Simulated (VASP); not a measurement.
# Mg13Zn3O16 (P1) in VASP: a series of runs

The runs below take Mg13Zn3O16 through relaxation of volume and atoms at fixed shape, single point, with PBEsol.

Program: VASP 6.6.1. These are calculated values, not measurements. Logs are shortened: lines on timing, memory, paths and dates and some standing lists are left out, and cuts for length are marked.

### Step 1. The cell of the first run

The typed cell holds 128 atoms: a = 11.947 Å, b = 11.947 Å, c = 11.947 Å, α = 60.00°, β = 60.00°, γ = 60.00°.

### Step 2. Relaxation of volume and atoms at fixed shape, PBEsol

Input file INCAR:

```
SYSTEM = Mg13Zn3O16
PREC = Accurate
ENCUT = 600
EDIFF = 1E-6
ISMEAR = -1
SIGMA = 0.05
LREAL = Auto
LASPH = .True.
NELM = 100
ALGO = Normal
ISIF = 8
LWAVE = .False.
LCHARG = .False.
GGA = PS
IBRION = 2
NSW = 100
EDIFFG = -0.03
LUSENCCL = .False.
```

Input file KPOINTS:

```
Automatic mesh
0
Gamma
  1 1 1
  0.5 0.5 0.5
```

Input file POSCAR:

```
Mg13Zn3O16
1.0
    0.0000000000      8.4480800000      8.4480800000
    8.4480800000      0.0000000000      8.4480800000
    8.4480800000      8.4480800000      0.0000000000
O Mg Zn
64 52 12
Direct
    0.3770240000      0.1245810000      0.1239280000
    0.8744970000      0.1261840000      0.1203370000
    0.1267260000      0.3742280000      0.3736380000
    0.3752950000      0.6251040000      0.1225560000
    0.3791890000      0.1233530000      0.6244090000
    0.6263120000      0.3747110000      0.3745510000
[... 120 lines left out ...]
    0.0001910000      0.7504960000      0.2537290000
    0.5036310000      0.2476040000      0.7471290000
```

Potentials or basis: VASP PAW PBE potentials, release 64 (O, Mg, Zn).

Command:

```bash
cat potpaw_PBE.64/O/POTCAR potpaw_PBE.64/Mg/POTCAR potpaw_PBE.64/Zn/POTCAR > POTCAR
mpirun -np 1 vasp_std > vasp.out
```

OUTCAR:

```text
SYSTEM = Mg13Zn3O16
   PREC = Accurate
   ENCUT = 600
   EDIFF = 1E-6
   ISMEAR = -1
   LREAL = Auto
   LASPH = .True.
   NELM = 100
   ISIF = 8
   GGA = PS
   IBRION = 2
   NSW = 100
   EDIFFG = -0.03

 ion  position               nearest neighbor table
   1  0.377  0.125  0.124-  66 2.09  93 2.09  78 2.11  94 2.11 121 2.13 117 2.14
   2  0.874  0.126  0.120-  79 2.06  92 2.08  65 2.09  95 2.10  77 2.14  70 2.15
   3  0.127  0.374  0.374- 117 2.07 119 2.10  80 2.12  83 2.12  98 2.13  97 2.14
   4  0.375  0.625  0.123-  69 2.06  98 2.09  99 2.12  84 2.14  81 2.14  71 2.15
   5  0.379  0.123  0.624-  86 2.07 123 2.08 118 2.09  83 2.14 122 2.15  72 2.18
   6  0.626  0.375  0.375-  87 2.06 100 2.07  70 2.10  84 2.11 123 2.13  73 2.13
[... 172 lines left out ...]
 122  0.249  0.999  0.753-  63 2.05  39 2.08  15 2.12  52 2.12  46 2.14   5 2.15  81 2.92 105 2.96
                            65 2.97  75 2.97  86 2.99 116 2.99 111 3.00  82 3.01 118 3.01  83 3.01
 123  0.500  0.249  0.501-   5 2.08  55 2.09  40 2.11  35 2.12   6 2.13  53 2.15  70 2.94 128 2.95
                            86 2.95  87 2.97 118 2.97  83 2.98 110 2.99  84 2.99  73 3.00 112 3.00
 124  0.749  0.504  0.746-  60 2.03  14 2.10  44 2.11  47 2.11  13 2.13  62 2.14  91 2.92 114 2.94
                            76 2.95 116 2.95  90 2.95  88 2.98 120 3.00 109 3.01 111 3.01 119 3.02
 125  0.000  0.248  0.255-  33 2.08  56 2.09  20 2.12  36 2.12  49 2.12  17 2.13  68 2.92 117 2.96
                            97 2.97  80 2.97  77 2.97  87 2.97  93 2.99 100 2.99  67 3.04  92 3.06
 126  0.249  0.502  0.999-  51 2.06  45 2.08  30 2.10  17 2.11  34 2.11  59 2.12 103 2.92  69 2.97
                            96 2.98  80 2.98 121 2.98  75 2.99  67 3.00  94 3.00 117 3.00  98 3.01
 127  0.000  0.750  0.254-  37 2.03  61 2.06  21 2.08  27 2.10  42 2.12  51 2.20 102 2.93 119 2.94
                            71 2.94  91 2.95  98 2.96  77 2.98  81 2.98  65 2.99  95 3.00  74 3.01
 128  0.504  0.248  0.747-  26 2.08  55 2.09  25 2.11  40 2.11  43 2.11  59 2.16  87 2.94  86 2.94
                           101 2.95 123 2.95  73 2.97 120 2.97  66 2.97  90 2.99 121 2.99  72 2.99

  LATTYP: Found a face centered cubic cell.
 ALAT       =    16.8961600000

  Lattice vectors:

 A1 = (   0.0000000000,   8.4480800000,   8.4480800000)
 A2 = (   8.4480800000,   0.0000000000,   8.4480800000)
 A3 = (   8.4480800000,   8.4480800000,   0.0000000000)

Analysis of symmetry for initial positions (statically):
=====================================================================
 Subroutine PRICEL returns:
 Original cell was already a primitive cell.

 Routine SETGRP: Setting up the symmetry group for a
 face centered cubic supercell.

 Subroutine GETGRP returns: Found  1 space group operations
 (whereof  1 operations were pure point group operations)
 out of a pool of 48 trial point group operations.

The static configuration has the point symmetry C_1 .

Analysis of symmetry for dynamics (positions and initial velocities):
=====================================================================
 Subroutine PRICEL returns:
 Original cell was already a primitive cell.

 Routine SETGRP: Setting up the symmetry group for a
 face centered cubic supercell.

 Subroutine GETGRP returns: Found  1 space group operations
 (whereof  1 operations were pure point group operations)
 out of a pool of 48 trial point group operations.

The dynamic configuration has the point symmetry C_1 .

 Subroutine INISYM returns: Found  1 space group operations
 (whereof  1 operations are pure point group operations),
 and found     1 'primitive' translations

----------------------------------------------------------------------------------------

                                     Primitive cell

  volume of cell :    1205.8799

  direct lattice vectors                    reciprocal lattice vectors
     0.000000000  8.448080000  8.448080000    -0.059185046  0.059185046  0.059185046
     8.448080000  0.000000000  8.448080000     0.059185046 -0.059185046  0.059185046
[... 45 lines left out ...]
   IMIX   =      4    mixing-type and parameters
     AMIX     =   0.40;   BMIX     =  1.00
     AMIX_MAG =   1.60;   BMIX_MAG =  1.00
  volume/ion in A,a.u.               =       9.42        63.58
  Fermi-wavevector in a.u.,A,eV,Ry     =   1.319915  2.494277 23.703725  1.742175
  Thomas-Fermi vector in A             =   2.449778
   LORBIT       =      0    0 simple, 1 ext, 2 COOP (PROOUT), +10 PAW based schemes
   GGA     = PS    functional components
   LHFCALC =     F    Hartree Fock is set to
   AEXX    =    0.0000 exact exchange contribution
   IVDW    =     0    specifies the selected vdW correction
   LEPSILON=     F    determine dielectric tensor
   LRPA    =     F    only Hartree local field effects (RPA)
 conjugate gradient relaxation of ions
 non-spin polarized calculation
  energy-cutoff  :      600.00
  volume of cell :     1205.88
 maximum number of plane-waves:     40268
 NGX is ok and might be reduce to    96

--------------------------------------- Ionic step        1  -------------------------------------------

 number of electron     632.0000008 magnetization

 Free energy of the ion-electron system (eV)
  ---------------------------------------------------
  ext. energy  EPLUGINS =         0.00000000
  ---------------------------------------------------
  free energy    TOTEN  =      -763.80676599 eV

  energy without entropy =     -763.80676599  energy(sigma->0) =     -763.80676599

------------------------ aborting loop because EDIFF is reached ----------------------------------------

  FORCE on cell =-STRESS in cart. coord.  units (eV):
  Direction    XX          YY          ZZ          XY          YZ          ZX
  --------------------------------------------------------------------------------------
  -------------------------------------------------------------------------------------
  Total        0.6131533      1.0832996      0.7290964      0.4273577      0.2454902     -0.3340183
  in kB        0.8146585      1.4393126      0.9687048      0.5678035      0.3261676     -0.4437893
  external PRESSURE =       1.0742253 kB  Pullay stress =       0.0000000 kB
[... 467 lines left out ...]
  FREE ENERGIE OF THE ION-ELECTRON SYSTEM (eV)
  ---------------------------------------------------
  free  energy   TOTEN  =      -764.9185615333 eV

  energy  without entropy=     -764.9185615333  energy(sigma->0) =     -764.91856153

[... ionic steps 4 to 7 ...]

--------------------------------------- Ionic step        8  -------------------------------------------

 number of electron     631.9999994 magnetization

------------------------ aborting loop because EDIFF is reached ----------------------------------------
[... 319 lines left out ...]
--------------------------------------- Ionic step       10  -------------------------------------------

 number of electron     631.9999994 magnetization

 Free energy of the ion-electron system (eV)
  ---------------------------------------------------
  ext. energy  EPLUGINS =         0.00000000
  ---------------------------------------------------
  free energy    TOTEN  =      -765.15663284 eV

  energy without entropy =     -765.15663284  energy(sigma->0) =     -765.15663284

 E-fermi :   4.4636     XC(G=0): -11.5639

 val. band max:        3.2729020436   @ k =   0.0000   0.0000   0.5000
 cond. band min:       7.3582247859   @ k =   0.0000   0.5000   0.0000
 fundamental gap:      4.0853227423
 Fermi energy:         4.4635531693

 k-point     1 :       0.5000    0.5000    0.5000
  band No.  band energies     occupation
      1     -14.3593      2.00000
      2     -14.3235      2.00000
      3     -14.0012      2.00000
      4     -13.9537      2.00000
      5     -13.9420      2.00000
      6     -13.9242      2.00000
[... 1313 lines left out ...]
    327       9.9311      0.00000
    328      10.0357      0.00000
 [bands above 328 left out]

------------------------ aborting loop because EDIFF is reached ----------------------------------------

  FORCE on cell =-STRESS in cart. coord.  units (eV):
  Direction    XX          YY          ZZ          XY          YZ          ZX
  --------------------------------------------------------------------------------------
  -------------------------------------------------------------------------------------
  Total        0.0554840     -0.0478815      0.2227931      0.0959707     -0.0088919     -0.1178229
  in kB        0.0739098     -0.0637825      0.2967809      0.1278418     -0.0118449     -0.1569509
  external PRESSURE =       0.1023027 kB  Pullay stress =       0.0000000 kB
[... 143 lines left out ...]
  FREE ENERGIE OF THE ION-ELECTRON SYSTEM (eV)
  ---------------------------------------------------
  free  energy   TOTEN  =      -765.1566328419 eV

  energy  without entropy=     -765.1566328418  energy(sigma->0) =     -765.15663284

 reached required accuracy - stopping structural energy minimisation
```

Run time: 41 min. Hardware: 1 × NVIDIA H100 80GB with 1 thread of AMD EPYC 7R13 (Zen 3), shared host; peak memory 3 GiB.

Results:

| Quantity | Value |
| --- | --- |
| Free energy | -765.1566 eV |
| Relaxed volume | 9.40 Å³/atom |
| Relaxed cell | a = 11.937 Å, b = 11.937 Å, c = 11.937 Å, α = 60.00°, β = 60.00°, γ = 60.00° |
| Space group after relaxing (to 0.1 Å) | P1 (No. 1) |
| Energy gained by relaxing | 10.5 meV/atom |
| Ionic steps | 10 |
| Pressure after relaxing | 0.0 GPa |
| Largest force after relaxing | 0.023 eV/Å |
| Band gap on the k mesh | 4.09 eV (least direct gap 4.11 eV) |

Forces in eV/Å, atoms in the order of the input:
```
O   -0.003 -0.003  0.002
O   -0.003  0.009  0.003
O   -0.003  0.002 -0.006
O   -0.006 -0.004 -0.004
O   -0.010 -0.010 -0.002
O   -0.002 -0.004  0.011
O    0.008  0.002  0.014
O    0.006 -0.010  0.001
O   -0.005 -0.003 -0.010
O   -0.008  0.000  0.004
O   -0.007 -0.004 -0.004
O    0.006  0.005 -0.003
O    0.003  0.007 -0.006
O    0.012  0.000 -0.014
O    0.001 -0.002  0.010
O    0.001 -0.005  0.004
O   -0.001 -0.007  0.005
O   -0.002 -0.007 -0.002
O    0.004  0.007  0.007
O    0.003  0.003 -0.005
O    0.007  0.010 -0.007
O   -0.008 -0.002 -0.009
O   -0.001 -0.001 -0.011
O    0.011 -0.002  0.008
O    0.001 -0.001 -0.004
O    0.004 -0.003 -0.004
O   -0.005  0.002 -0.004
O    0.002 -0.003  0.005
O   -0.004 -0.001  0.003
O    0.001  0.007  0.000
O   -0.005  0.001  0.002
O    0.002  0.005  0.011
O   -0.004 -0.004 -0.005
O   -0.006  0.003 -0.006
O    0.001  0.009  0.002
O    0.003  0.013  0.014
O   -0.005 -0.002 -0.012
O    0.001 -0.005 -0.006
O   -0.006 -0.002  0.000
O   -0.004 -0.013 -0.002
O    0.007  0.002  0.007
O    0.005  0.002  0.003
O    0.011 -0.003  0.001
O   -0.005  0.000  0.000
O   -0.003  0.006  0.011
O   -0.006  0.004  0.003
O    0.003  0.004  0.008
O    0.005 -0.009 -0.007
O   -0.003 -0.008 -0.012
O   -0.001 -0.004 -0.001
O   -0.008  0.000 -0.001
O   -0.002 -0.002  0.010
O   -0.001  0.005  0.000
O   -0.005  0.012  0.009
O    0.005  0.000  0.002
O   -0.005 -0.002  0.002
O   -0.007  0.004 -0.005
O   -0.007 -0.013 -0.001
O    0.006 -0.006  0.003
O    0.004 -0.003  0.000
O    0.012  0.001 -0.009
O   -0.002  0.005  0.006
O   -0.004  0.013  0.002
O    0.008  0.001  0.011
Mg  -0.001  0.002  0.010
Mg   0.007 -0.008 -0.002
Mg   0.002  0.010  0.015
Mg   0.002 -0.001  0.005
Mg   0.005  0.004 -0.008
Mg   0.002  0.003  0.002
Mg  -0.001 -0.003 -0.013
Mg  -0.007 -0.012 -0.001
Mg   0.005  0.002  0.009
Mg   0.008  0.008  0.004
Mg  -0.002  0.000  0.011
Mg   0.000  0.001  0.002
Mg   0.002 -0.003 -0.003
Mg  -0.002 -0.014  0.006
Mg   0.004  0.001 -0.002
Mg   0.002 -0.002  0.000
Mg  -0.003  0.011  0.007
Mg   0.000 -0.003  0.001
Mg  -0.002 -0.010 -0.003
Mg  -0.008  0.010  0.000
Mg   0.003  0.004  0.019
Mg   0.010  0.008 -0.006
Mg   0.009  0.000  0.004
Mg   0.005  0.012  0.002
Mg  -0.003  0.002 -0.006
Mg   0.001 -0.007 -0.006
Mg   0.001 -0.007 -0.011
Mg  -0.010  0.003 -0.004
Mg  -0.010 -0.011 -0.009
Mg   0.001  0.005  0.002
Mg   0.005  0.000 -0.005
Mg   0.005  0.000  0.023
Mg   0.001  0.002  0.000
Mg  -0.005  0.006 -0.002
Mg  -0.003 -0.008  0.004
Mg  -0.001  0.006  0.009
Mg   0.007 -0.006 -0.005
Mg   0.007  0.006 -0.012
Mg   0.002 -0.006  0.006
Mg  -0.006  0.010  0.001
Mg   0.005  0.001 -0.012
Mg   0.009 -0.007  0.005
Mg  -0.013 -0.009 -0.004
Mg  -0.001 -0.007 -0.001
Mg   0.006  0.013  0.007
Mg   0.000  0.006  0.000
Mg  -0.007 -0.004 -0.002
Mg  -0.003  0.000 -0.003
Mg   0.003 -0.001 -0.002
Mg  -0.005 -0.009 -0.001
Mg   0.002  0.006  0.009
Mg  -0.001  0.007 -0.008
Zn  -0.003  0.002  0.001
Zn  -0.004 -0.003  0.001
Zn  -0.014  0.000 -0.011
Zn   0.002  0.003 -0.006
Zn  -0.006 -0.006 -0.008
Zn  -0.004  0.002  0.001
Zn  -0.001 -0.007 -0.007
Zn   0.002  0.014 -0.013
Zn   0.002 -0.010 -0.001
Zn   0.002 -0.002  0.000
Zn  -0.004  0.000 -0.007
Zn   0.013 -0.004 -0.004
```

The path:
```tsv
step	energy change (eV)	largest force (eV/Å)	pressure (GPa)	volume (Å³)
1	0.0000	1.3533	0.11	1205.88
2	-1.0934	0.4161	-0.43	1206.98
3	-1.1118	0.4677	-0.49	1207.15
4	-1.2986	0.1840	0.11	1202.14
5	-1.3045	0.1847	0.26	1201.07
6	-1.3386	0.0818	-0.01	1202.94
7	-1.3392	0.0836	-0.06	1203.23
8	-1.3466	0.0344	-0.02	1202.94
9	-1.3476	0.0439	0.00	1202.79
10	-1.3499	0.0230	0.01	1202.75
```

Levels at points of the mesh, in eV from the valence-band top:
```
           k point  band 314  band 315  band 316  band 317  band 318  band 319
(0.50, 0.50, 0.50)     -0.15     -0.04     -0.02      4.15      4.38      5.38
(0.50, 0.00, 0.00)     -0.17     -0.11     -0.02      4.17      4.38      5.30
(0.00, 0.00, 0.50)     -0.18     -0.10      0.00      4.22      4.29      5.40
(0.00, 0.50, 0.00)     -0.18     -0.07     -0.02      4.09      4.52      5.39
```

Caveat: the k points lie up to 0.64 Å⁻¹ apart in the final cell; the PAW data sets were made with another functional, which shifts forces and pressure a little; a shifted mesh leaves out Γ, where band edges can lie. A k mesh can miss the band edges.

### Step 3. Single point, PBEsol

Input file INCAR:

```
  PREC = Accurate
  ENCUT = 520
  EDIFF = 1E-6
  ISMEAR = -1
  SIGMA = 0.05
  LREAL = Auto
  LASPH = True
  NELM = 60
  ALGO = Normal
  ISIF = 2
  LWAVE = False
  LCHARG = False
  GGA = PS
  NBANDS = 386
  NCORE = 4
```

KPOINTS is that of step 2.

Input file POSCAR:

```
Mg13Zn3O16
1.0
    0.0000000000      8.4484040593      8.4484040593
    8.4484040593      0.0000000000      8.4484040593
    8.4484040593      8.4484040593      0.0000000000
O Mg Zn
64 52 12
Direct
    0.3771390000      0.1228550000      0.1245400000
    0.8750630000      0.1249730000      0.1249950000
    0.1246480000      0.3757090000      0.3742740000
    0.3743810000      0.6257150000      0.1246750000
    0.3741770000      0.1263220000      0.6257850000
    0.6264600000      0.3770280000      0.3731950000
[... 120 lines left out ...]
    0.9986810000      0.7515940000      0.2504210000
    0.5008430000      0.2495500000      0.7485600000
```

Potentials or basis: VASP PAW PBE potentials, release 64 (O, Mg, Zn).

Command:

```bash
cat potpaw_PBE.64/O/POTCAR potpaw_PBE.64/Mg/POTCAR potpaw_PBE.64/Zn/POTCAR > POTCAR
mpirun -np 4 vasp_std > vasp.out
```

Run time: 48 min. Hardware: 4 MPI ranks of Oxide Virtual Turin-like, shared host; peak memory 0.63 GiB.

It converged, with:

```
Free energy            : -765.0061 eV
Pressure               : -0.2 GPa
Largest force          : 0.085 eV/Å
Band gap on the k mesh : 4.08 eV (least direct gap 4.10 eV)
```

Forces in eV/Å, atoms in the order of the input:
```
O   -0.061  0.045  0.003
O    0.009  0.003  0.002
O   -0.002  0.004  0.006
O    0.006 -0.001  0.000
O    0.049 -0.008 -0.003
O   -0.015  0.007  0.033
O    0.001 -0.004  0.006
O   -0.050 -0.005 -0.001
O    0.003 -0.003 -0.007
O    0.006 -0.038  0.010
O   -0.003 -0.003  0.000
O   -0.043  0.011 -0.002
O    0.044 -0.008 -0.066
O    0.043 -0.012  0.042
O    0.001  0.005 -0.050
O   -0.003 -0.004  0.003
O    0.065 -0.054  0.008
O   -0.001 -0.013  0.006
O    0.001  0.006 -0.005
O    0.007 -0.001 -0.041
O   -0.001  0.002  0.043
O   -0.008  0.055 -0.011
O   -0.003  0.008  0.002
O   -0.002 -0.002  0.002
O   -0.031  0.016 -0.043
O   -0.006 -0.048  0.058
O    0.015 -0.040 -0.038
O    0.001  0.052 -0.002
O    0.003  0.004  0.000
O   -0.002 -0.009  0.053
O   -0.005  0.048 -0.002
O   -0.001  0.004 -0.005
O    0.005  0.054 -0.053
O   -0.021  0.037  0.054
O   -0.050 -0.012  0.054
O    0.007 -0.048 -0.002
O   -0.011  0.049  0.049
O   -0.001 -0.005 -0.001
O    0.052 -0.011 -0.008
O    0.053 -0.041 -0.001
O   -0.006  0.000  0.002
O    0.004 -0.049  0.004
O   -0.002  0.054 -0.059
O   -0.053  0.001  0.006
O    0.014 -0.036  0.016
O   -0.043  0.017 -0.041
O    0.037 -0.008  0.000
O    0.002 -0.006  0.000
O   -0.039  0.020 -0.047
O    0.010 -0.010 -0.006
O    0.005  0.003  0.002
O    0.002 -0.051  0.008
O    0.004 -0.045  0.003
O   -0.006  0.001 -0.002
O   -0.053  0.055 -0.009
O    0.046 -0.001 -0.002
O   -0.001  0.003  0.000
O    0.005  0.001  0.010
O   -0.001 -0.003  0.054
O    0.002 -0.044  0.006
O    0.041 -0.012 -0.007
O   -0.008  0.038 -0.011
O   -0.004  0.044 -0.003
O   -0.002 -0.002  0.003
Mg   0.003 -0.006 -0.002
Mg  -0.005 -0.002 -0.009
Mg   0.003 -0.011 -0.008
Mg  -0.009  0.007 -0.007
Mg   0.008 -0.005  0.006
Mg  -0.003  0.001 -0.001
Mg   0.004  0.008  0.003
Mg   0.007 -0.005  0.008
Mg   0.000 -0.018  0.001
Mg   0.002  0.002 -0.005
Mg  -0.009 -0.006  0.003
Mg   0.003 -0.001  0.006
Mg  -0.002  0.009 -0.009
Mg  -0.006  0.007 -0.007
Mg   0.000  0.001  0.006
Mg  -0.012 -0.002 -0.008
Mg   0.005 -0.002  0.008
Mg  -0.007 -0.003  0.003
Mg   0.008  0.009  0.003
Mg   0.003 -0.007  0.003
Mg   0.001 -0.001 -0.004
Mg  -0.015 -0.003  0.003
Mg  -0.004  0.001  0.000
Mg  -0.006  0.002  0.006
Mg  -0.008 -0.004 -0.001
Mg   0.010  0.002  0.004
Mg   0.002  0.000  0.017
Mg   0.005 -0.003 -0.004
Mg  -0.001 -0.003 -0.010
Mg  -0.001 -0.001  0.006
Mg  -0.003  0.010 -0.005
Mg   0.001 -0.001 -0.002
Mg  -0.003  0.004 -0.009
Mg   0.007  0.003  0.000
Mg   0.009  0.004 -0.002
Mg   0.008 -0.002  0.003
Mg  -0.011 -0.001  0.001
Mg   0.013  0.005  0.001
Mg  -0.003 -0.017  0.005
Mg  -0.007 -0.005 -0.008
Mg  -0.004  0.006 -0.006
Mg  -0.001  0.004 -0.001
Mg   0.001  0.006 -0.006
Mg   0.006  0.014  0.001
Mg   0.012  0.006  0.007
Mg  -0.001  0.002 -0.002
Mg  -0.007  0.006  0.006
Mg  -0.003 -0.003 -0.003
Mg   0.001 -0.004 -0.005
Mg   0.001  0.002  0.003
Mg  -0.006 -0.005  0.001
Mg   0.006  0.002  0.002
Zn  -0.009 -0.007 -0.004
Zn  -0.006  0.013 -0.001
Zn   0.018 -0.015 -0.005
Zn   0.000  0.003 -0.002
Zn   0.005  0.006  0.001
Zn  -0.005  0.001  0.008
Zn   0.000 -0.004  0.011
Zn   0.010  0.000  0.004
Zn  -0.002  0.000 -0.006
Zn  -0.008  0.005 -0.013
Zn  -0.008 -0.001  0.001
Zn   0.008 -0.011 -0.012
```

Levels at points of the mesh, in eV from the valence-band top:
| k point | band 313 | band 314 | band 315 | band 316 | band 317 | band 318 | band 319 | band 320 |
| --- | --- | --- | --- | --- | --- | --- | --- | --- |
| (0.50, 0.50, 0.50) | -0.19 | -0.15 | -0.04 | -0.02 | 4.14 | 4.37 | 5.39 | 5.60 |
| (0.50, 0.00, 0.00) | -0.19 | -0.17 | -0.11 | -0.02 | 4.16 | 4.36 | 5.30 | 5.63 |
| (0.00, 0.00, 0.50) | -0.19 | -0.17 | -0.10 | 0.00 | 4.21 | 4.28 | 5.40 | 5.54 |
| (0.00, 0.50, 0.00) | -0.21 | -0.18 | -0.07 | -0.02 | 4.08 | 4.50 | 5.39 | 5.52 |

Caveat: the k points lie up to 0.64 Å⁻¹ apart; the PAW data sets were made with another functional, which shifts forces and pressure a little; a shifted mesh leaves out Γ, where band edges can lie.
